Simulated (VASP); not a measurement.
Ti:

```
CELL_PARAMETERS angstrom
0.00000 2.05648 2.05648
2.05648 0.00000 2.05648
2.05648 2.05648 0.00000
ATOMIC_POSITIONS crystal
Ti 0.00000 0.00000 0.00000
```

Base run:

| Item | Value |
| --- | --- |
| Program | VASP 6.6.1 |
| Functional | PBE |
| Potentials or basis | VASP PAW PBE potentials, release 64 (Ti_sv) |
| Cutoff | 500 eV |
| k mesh | 14 × 14 × 14 |
| Occupations | fermi-dirac, width 0.05 eV |
| Spin | non-collinear spin, zero start, spin-orbit coupling |
| Starting moments | [[0.0, 0.0, 0.0]] μB |

Its results: pressure -0.4 GPa; net moment 0.00 μB per cell.

Problem. The run is repeated on the same cell with these changes: cutoff from 500 eV to 400 eV; further incar settings from ALGO = Normal; EDIFF = 1e-06; NBANDS = 23 to ALGO = Normal; EDIFF = 1e-08; NBANDS = 23. What comes out?

Solution. Pressure -1.0 GPa; net moment 0.00 μB per cell.

Of two timed runs behind this, the shorter needed 73 s of wall time and the longer 89 s, on one MPI rank of Intel Xeon 6975P-C. For example: PBE single point with spin-orbit coupling, 89 s. Launch command: `mpirun -np 1 vasp_ncl > vasp.out`. The hosts were shared, so the times are rough.
